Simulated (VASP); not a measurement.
# SrTlBr3: single point with PBE

The system is SrTlBr3.

```
CELL_PARAMETERS angstrom
5.90772 0.00000 0.00000
0.00000 5.90772 0.00000
0.00000 0.00000 5.90772
ATOMIC_POSITIONS crystal
Sr 0.00000 0.00000 0.00000
Tl 0.50000 0.50000 0.50000
Br 0.00000 0.50000 0.50000
Br 0.50000 0.00000 0.50000
Br 0.50000 0.50000 0.00000
```

The cell was generated, and may not be a known phase.

```json
{
  "Program": "VASP 6.6.1",
  "Task": "single point",
  "Functional": "PBE",
  "Potentials or basis": "VASP PAW PBE potentials, release 64 (Sr_sv, Tl_d, Br)",
  "Cutoff": "500 eV",
  "k mesh": "4 × 4 × 4",
  "Occupations": "gaussian, width 0.1 eV",
  "Spin": "no spin polarisation",
  "Dipole correction": "no",
  "Further INCAR settings": "ALGO = Normal; EDIFF = 1e-06; NBANDS = 30"
}
```

| Quantity | Value |
| --- | --- |
| Pressure | 0.3 GPa |
| Band gap on the k mesh | zero (bands 22 and 23 overlap by 0.87 eV) |

Levels at points of the mesh, in eV from the Fermi level:
```
           k point  band 19  band 20  band 21  band 22  band 23  band 24  band 25  band 26
(0.00, 0.00, 0.00)    -3.29    -3.12    -3.12    -3.12    -0.65     0.81     0.81     1.32
(0.50, 0.00, 0.00)    -3.47    -3.22    -3.22    -1.18     0.70     1.38     1.39     1.72
(0.50, 0.50, 0.00)    -3.52    -2.84    -2.66    -0.19     1.07     1.35     1.55     1.80
(0.50, 0.50, 0.50)    -2.82    -2.66    -2.66     0.23     0.74     1.00     1.00     1.00
```

It took 76 s on 1 thread of Intel Xeon 8481C (shared host), peak memory 0.34 GiB.

Caveat: spin-orbit coupling is left out, which moves the levels of the heavy elements.
